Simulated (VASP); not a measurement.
Runs of VASP 6.6.1 on Be2Co. The structure is that of space group Fmmm (No. 69), or close to it. The cells are those of the table. 

```csv
level,cell,k mesh,smearing,gap on the mesh (eV),pressure (GPa),moment (μB),largest force (eV/Å)
PBE,"a = 5.667, b = 5.498, c = 2.340 Å, angles 82.0, 73.9, 24.1°, 3 atoms",3 × 2 × 3,gaussian 0.1 eV,none,1.3,1.22,0.18
PBE,"a = 5.667, b = 5.498, c = 2.340 Å, angles 82.0, 73.9, 24.1°, 3 atoms",2 × 1 × 6,methfessel-paxton 0.272114 eV,none,2.3,1.69,0.60
PBE,"a = 5.347, b = 5.188, c = 2.208 Å, angles 82.0, 73.9, 24.1°, 3 atoms",6 × 6 × 6,gaussian 0.1 eV,none,37.6,(d),0.57
PBE,"a = 5.667, b = 5.498, c = 2.340 Å, angles 82.0, 73.9, 24.1°, 3 atoms",6 × 6 × 6,tetrahedron,none,-1.4,0.80,0.01
PBE,"a = 5.667, b = 5.498, c = 2.340 Å, angles 82.0, 73.9, 24.1°, 3 atoms",4 × 4 × 4,gaussian 0.1 eV,none,(c),0.47,0.07
PBE+D3(BJ),"a = 5.667, b = 5.498, c = 2.340 Å, angles 82.0, 73.9, 24.1°, 3 atoms",5 × 5 × 5,gaussian 0.1 eV,none,(a),(b),0.24
```

Alike in all rows: task single point; potentials or basis VASP PAW PBE potentials, release 64 (Be, Co); spin collinear, ferromagnetic start; cutoff (eV) 600.

Question: Estimate the missing entries.

Answer: (a) -9.3; (b) 0.00; (c) -2.5; (d) 0.57.

Caveats: all runs use coarse meshes; tetrahedron occupations give inexact forces and stress in metals (at least some runs).

A gap of «none» marks levels without a gap at the run's occupations.

Wall time of the runs with 3 atoms in the input: PBE single point (5 runs), 27 to 75 s each; PBE+D3(BJ) single point, 3.9 min. They ran on one MPI rank of various Intel Xeon processors. Launch command: `mpirun -np 1 vasp_std > vasp.out`. The times give a sense of scale, and aren't a controlled comparison. The hosts were shared with other jobs, which can slow a run.
